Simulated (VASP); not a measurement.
# CsMg3 (Pmm2) in VASP: single point with PBE

Aim: the single point of CsMg3 with PBE.

All numbers are computed with VASP 6.6.1; they aren't measurements. Logs are shortened: lines on timing, memory, paths and dates and some standing lists are left out, and cuts for length are marked.

**1. The cell of the first run**

Symmetry: Pmm2, No. 25, orthorhombic system. The conventional cell has a = 3.753 Å, b = 4.901 Å, c = 8.435 Å, α = 90.00°, β = 90.00°, γ = 90.00°. Within 5.0 Å of Cs (site symmetry mm2) lie 4 Cs at 3.75 to 4.90 Å and 10 Mg at 4.05 to 4.82 Å. Mg (site symmetry mm2) has 8 Mg at 3.05 to 3.75 Å within 4.0 Å. Within 4.1 Å of Mg (site symmetry mm2) lie 6 Mg at 3.05 to 3.75 Å and 4 Cs at 4.05 Å. Mg (site symmetry mm2) has 8 Mg at 3.15 to 3.75 Å and 2 Cs at 4.09 Å within 4.1 Å.

**2. Single point, PBE**

The input, POSCAR:

```
CsMg3
1.0
    3.7526040000      0.0000000000      0.0000000000
    0.0000000000      4.9007570000      0.0000000000
    0.0000000000      0.0000000000      8.4345170000
Cs Mg
1 3
Direct
    0.5000000000      0.0000000000      0.1375930000
    0.0000000000      0.0000000000      0.6641890000
    0.0000000000      0.5000000000      0.4491800000
    0.5000000000      0.5000000000      0.7490380000
```

The input, INCAR.step1:

```
PREC     = Accurate       # precision mode
ENCUT    = 520            # plane-wave cutoff, eV
EDIFF    = 1E-6           # SCF threshold, eV
ISMEAR   = 0              # smearing method
SIGMA    = 0.1            # smearing width, eV
LREAL    = False          # projectors in reciprocal space
LASPH    = True           # aspherical terms in the spheres
NELM     = 120            # most SCF steps
ALGO     = Normal         # electronic algorithm
ISIF     = 2              # what is computed and relaxed
LWAVE    = False          # write WAVECAR
LCHARG   = True           # write CHGCAR
GGA      = PE             # functional
NBANDS   = 16             # bands
GGA_COMPAT= False        
NEDOS    = 2001           # points of the DOS
LORBIT   = 11             # projections on sites
```

The input, KPOINTS.step1:

```
Automatic mesh
0
Gamma
  2 2 1
```

The input, INCAR.step2:

```
PREC     = Accurate       # precision mode
ENCUT    = 520            # plane-wave cutoff, eV
EDIFF    = 1E-6           # SCF threshold, eV
ISMEAR   = 0              # smearing method
SIGMA    = 0.1            # smearing width, eV
LREAL    = False          # projectors in reciprocal space
LASPH    = True           # aspherical terms in the spheres
NELM     = 120            # most SCF steps
ALGO     = Normal         # electronic algorithm
ISIF     = 2              # what is computed and relaxed
LWAVE    = False          # write WAVECAR
LCHARG   = False          # write CHGCAR
GGA      = PE             # functional
LORBIT   = 10             # projections on sites
NEDOS    = 1001           # points of the DOS
ICHARG   = 11             # starting density
GGA_COMPAT= False
```

The input, KPOINTS.step2:

```
Automatic mesh
0
Gamma
  3 3 1
```

Potentials or basis: VASP PAW PBE potentials, release 64 (Cs_sv, Mg).

The run is started by

```console
$ cat potpaw_PBE.64/Cs_sv/POTCAR potpaw_PBE.64/Mg/POTCAR > POTCAR
$ cp INCAR.step1 INCAR
$ cp KPOINTS.step1 KPOINTS
$ mpirun -np 1 vasp_std > vasp.out
$ cp INCAR.step2 INCAR
$ cp KPOINTS.step2 KPOINTS
$ mpirun -np 1 vasp_std > vasp.out
```

OUTCAR:

```text
PREC = Accurate
   ENCUT = 520
   EDIFF = 1E-6
   ISMEAR = 0
   LREAL = False
   LASPH = True
   NELM = 120
   ISIF = 2
   GGA = PE
   LORBIT = 10
   ICHARG = 11

 ion  position               nearest neighbor table
   1  0.500  0.000  0.138-
   2  0.000  0.000  0.664-   3 3.05   3 3.05   4 3.17   4 3.17   4 3.17   4 3.17
   3  0.000  0.500  0.449-   2 3.05   2 3.05   4 3.15   4 3.15
   4  0.500  0.500  0.749-   3 3.15   3 3.15   2 3.17   2 3.17   2 3.17   2 3.17

  LATTYP: Found a simple orthorhombic cell.
 ALAT       =     3.7526040000
 B/A-ratio  =     1.3059616735
 C/A-ratio  =     2.2476437695

  Lattice vectors:

 A1 = (   3.7526040000,   0.0000000000,   0.0000000000)
 A2 = (   0.0000000000,   4.9007570000,   0.0000000000)
 A3 = (   0.0000000000,   0.0000000000,   8.4345170000)

Analysis of symmetry for initial positions (statically):
=====================================================================
 Subroutine PRICEL returns:
 Original cell was already a primitive cell.

 Routine SETGRP: Setting up the symmetry group for a
 simple orthorhombic supercell.

 Subroutine GETGRP returns: Found  4 space group operations
 (whereof  4 operations were pure point group operations)
 out of a pool of  8 trial point group operations.

The static configuration has the point symmetry C_2v.

Analysis of symmetry for dynamics (positions and initial velocities):
=====================================================================
 Subroutine PRICEL returns:
 Original cell was already a primitive cell.

 Routine SETGRP: Setting up the symmetry group for a
 simple orthorhombic supercell.

 Subroutine GETGRP returns: Found  4 space group operations
 (whereof  4 operations were pure point group operations)
 out of a pool of  8 trial point group operations.

The dynamic configuration has the point symmetry C_2v.

 Subroutine INISYM returns: Found  4 space group operations
 (whereof  4 operations are pure point group operations),
 and found     1 'primitive' translations

----------------------------------------------------------------------------------------

                                     Primitive cell

  volume of cell :     155.1158

  direct lattice vectors                    reciprocal lattice vectors
     3.752604000  0.000000000  0.000000000     0.266481622  0.000000000  0.000000000
     0.000000000  4.900757000  0.000000000     0.000000000  0.204050109  0.000000000
     0.000000000  0.000000000  8.434517000     0.000000000  0.000000000  0.118560434

  length of vectors
     3.752604000  4.900757000  8.434517000     0.266481622  0.204050109  0.118560434

  position of ions in fractional coordinates (direct lattice)
     0.500000000  0.000000000  0.137593000
     0.000000000  0.000000000  0.664189000
     0.000000000  0.500000000  0.449180000
     0.500000000  0.500000000  0.749038000

  ion indices of the primitive-cell ions
   primitive index   ion index
                 1           1
                 2           2
                 3           3
                 4           4

----------------------------------------------------------------------------------------

 KPOINTS: Automatic mesh

Automatic generation of k-mesh.
 Grid dimensions read from file:
 generate k-points for:    3    3    1

 Generating k-lattice:

  Cartesian coordinates                     Fractional coordinates (reciprocal lattice)
     0.088827207  0.000000000  0.000000000     0.333333333  0.000000000  0.000000000
     0.000000000  0.068016703  0.000000000     0.000000000  0.333333333  0.000000000
     0.000000000  0.000000000  0.118560434     0.000000000  0.000000000  1.000000000

  Length of vectors
     0.088827207  0.068016703  0.118560434

  Shift w.r.t. Gamma in fractional coordinates (k-lattice)
     0.000000000  0.000000000  0.000000000

 Subroutine IBZKPT returns following result:
 ===========================================

 Found      4 irreducible k-points:

 Following reciprocal coordinates:
            Coordinates               Weight
  0.000000  0.000000  0.000000      1.000000
  0.333333  0.000000  0.000000      2.000000
  0.000000  0.333333  0.000000      2.000000
  0.333333  0.333333  0.000000      4.000000
   k-points           NKPTS =      4   k-points in BZ     NKDIM =      4   number of bands    NBANDS=     11
   number of dos      NEDOS =   1001   number of ions     NIONS =      4
   total plane-waves  NPLWV =  64512
   dimension x,y,z NGX =    28 NGY =   36 NGZ =   64
   dimension x,y,z NGXF=    56 NGYF=   72 NGZF=  128
   ions per type =               1   3
   NGX,Y,Z   is equivalent  to a cutoff of  12.40, 12.21, 12.61 a.u.
   NGXF,Y,Z  is equivalent  to a cutoff of  24.81, 24.42, 25.23 a.u.
 SYSTEM =  unknown system
   PREC   = accura    normal or accurate (medium, high low for compatibility)
   ISTART =      0    job   : 0-new  1-cont  2-samecut
   ICHARG =     11    charge: 1-file 2-atom 10-const
   ISPIN  =      1    spin polarized calculation?
   LNONCOLLINEAR =      F non collinear calculations
   LSORBIT =      F    spin-orbit coupling
   LASPH  =      T    aspherical Exc in radial PAW
   ENCUT  =  520.0 eV  38.22 Ry    6.18 a.u.   6.98  9.11 15.68*2*pi/ulx,y,z
   NELM   =    120;   NELMIN=  2; NELMDL=  0     # of ELM steps
   EDIFF  = 0.1E-05   stopping-criterion for ELM
   LREAL  =      F    real-space projection
   EDIFFG = 0.1E-04   stopping-criterion for IOM
   NSW    =      0    number of steps for IOM
   IBRION =     -1    ionic relax: 0-MD 1-quasi-New 2-CG
   NFREE  =      0    steps in history (QN), initial steepest desc. (CG)
   ISIF   =      2    stress and relaxation
   ISYM   =      2    0-nonsym 1-usesym 2-fastsym
   POTIM  = 0.5000    time-step for ionic-motion
   TEBEG  =    0.0;   TEEND  =   0.0 temperature during run
   PSTRESS=    0.0 pullay stress
   NELECT =      15.0000    total number of electrons
   NUPDOWN=      -1.0000    fix difference up-down
   EMIN   =  10.00;   EMAX   =-10.00  energy-range for DOS
   EFERMI =   0.00;   METHOD = LEGACY
   ISMEAR =     0;   SIGMA  =   0.10  broadening in eV -4-tet -1-fermi 0-gaus
   EFERMI_NEDOS =   21; number of points for ismear=-14 and -15
   IALGO  =     38    algorithm
   IMIX   =      4    mixing-type and parameters
     AMIX     =   0.40;   BMIX     =  1.00
     AMIX_MAG =   1.60;   BMIX_MAG =  1.00
  volume/ion in A,a.u.               =      38.78       261.69
  Fermi-wavevector in a.u.,A,eV,Ry     =   0.751427  1.419990  7.682419  0.564642
  Thomas-Fermi vector in A             =   1.848405
   LORBIT       =     10    0 simple, 1 ext, 2 COOP (PROOUT), +10 PAW based schemes
   GGA     = PE    functional components
   LHFCALC =     F    Hartree Fock is set to
   AEXX    =    0.0000 exact exchange contribution
   IVDW    =     0    specifies the selected vdW correction
   LEPSILON=     F    determine dielectric tensor
   LRPA    =     F    only Hartree local field effects (RPA)
 non-spin polarized calculation
 Gauss-broadening in eV      SIGMA  =   0.10
  energy-cutoff  :      520.00
  volume of cell :      155.12
 maximum number of plane-waves:      4202
 NGX is ok and might be reduce to    28

 number of electron      15.0000003 magnetization

 Free energy of the ion-electron system (eV)
  ---------------------------------------------------
  ext. energy  EPLUGINS =         0.00000000
  ---------------------------------------------------
  free energy    TOTEN  =        -4.21651326 eV

  energy without entropy =       -4.19091890  energy(sigma->0) =       -4.20371608

 E-fermi :   1.4649     XC(G=0):  -7.3830

 val. band max:        1.4407015486   @ k =   0.3333   0.3333   0.0000
 cond. band min:       1.6551464560   @ k =   0.3333   0.0000   0.0000
 fundamental gap:      0.2144449073
 Fermi energy:         1.4648987802

 k-point     1 :       0.0000    0.0000    0.0000
  band No.  band energies     occupation
      1     -21.7368      2.00000
      2      -8.5582      2.00000
      3      -8.5122      2.00000
      4      -7.8272      2.00000
      5      -3.8463      2.00000
      6      -0.7325      2.00000
      7       0.3333      2.00000
      8       1.8677      0.00000
      9       2.5897      0.00000
     10       3.5080      0.00000
     11       3.6384      0.00000

 k-point     2 :       0.3333    0.0000    0.0000
  band No.  band energies     occupation
      1     -21.6008      2.00000
      2      -9.0643      2.00000
      3      -8.3620      2.00000
      4      -8.3471      2.00000
      5      -2.6661      2.00000
      6       0.1016      2.00000
      7       0.8340      2.00000
      8       1.6551      0.00713
      9       2.8435      0.00000
     10       2.9381      0.00000
     11       3.8805      0.00000

 k-point     3 :       0.0000    0.3333    0.0000
  band No.  band energies     occupation
      1     -21.7293      2.00000
      2      -8.7047      2.00000
      3      -8.5256      2.00000
      4      -7.8175      2.00000
      5      -3.1672      2.00000
      6      -1.0082      2.00000
      7      -0.4308      2.00000
      8       1.3216      1.95727
      9       1.8607      0.00000
     10       3.2331      0.00000
     11       4.4293      0.00000

 k-point     4 :       0.3333    0.3333    0.0000
  band No.  band energies     occupation
      1     -21.5939      2.00000
      2      -9.0399      2.00000
      3      -8.5083      2.00000
      4      -8.3377      2.00000
      5      -2.0186      2.00000
      6       0.0894      2.00000
      7       0.5635      2.00000
      8       1.4407      1.26780
      9       1.9120      0.00000
     10       2.3617      0.00000
     11       3.3698      0.00000

------------------------ aborting loop because EDIFF is reached ----------------------------------------

  FORCE on cell =-STRESS in cart. coord.  units (eV):
  Direction    XX          YY          ZZ          XY          YZ          ZX
  --------------------------------------------------------------------------------------
  -------------------------------------------------------------------------------------
  Total        1.9355894     -1.4917617      1.0608521      0.0000000      0.0000000      0.0000000
  in kB       19.9925267    -15.4082709     10.9574453      0.0000000      0.0000000      0.0000000
  external PRESSURE =       5.1805670 kB  Pullay stress =       0.0000000 kB

 VOLUME and BASIS-vectors are now :
 -----------------------------------------------------------------------------
  energy-cutoff  :      520.00
  volume of cell :      155.12
      direct lattice vectors                 reciprocal lattice vectors
     3.752604000  0.000000000  0.000000000     0.266481622  0.000000000  0.000000000
     0.000000000  4.900757000  0.000000000     0.000000000  0.204050109  0.000000000
     0.000000000  0.000000000  8.434517000     0.000000000  0.000000000  0.118560434

 POSITION                                       TOTAL-FORCE (eV/Angst)
 -----------------------------------------------------------------------------------
      1.87630      0.00000      1.16053         0.000000      0.000000     -0.047348
      0.00000      0.00000      5.60211         0.000000      0.000000      0.098819
      0.00000      2.45038      3.78862         0.000000      0.000000      0.068219
      1.87630      2.45038      6.31777         0.000000      0.000000     -0.119690
 -----------------------------------------------------------------------------------
    total drift:                                0.000000      0.000000     -0.003841

  FREE ENERGIE OF THE ION-ELECTRON SYSTEM (eV)
  ---------------------------------------------------
  free  energy   TOTEN  =        -4.2165132569 eV

  energy  without entropy=       -4.1909189021  energy(sigma->0) =       -4.20371608

 total charge

# of ion       s       p       d       tot
------------------------------------------
    1        1.846   4.676   0.043   6.565
    2        0.226   0.085   0.007   0.318
    3        0.271   0.088   0.005   0.365
    4        0.248   0.097   0.007   0.351
--------------------------------------------------
tot          2.592   4.946   0.062   7.600
```

Run time: 34 s. Hardware: 1 thread of Intel Xeon 8481C, shared host; peak memory 0.23 GiB.

What came out:

- Valence electrons inside the program's atomic spheres: Cs 6.57; Mg 0.32, 0.36, 0.35

Caveat: the k points lie up to 0.84 Å⁻¹ apart, too coarse for converged energies, forces and pressures; spin-orbit coupling is left out, which moves the levels of the heavy elements.
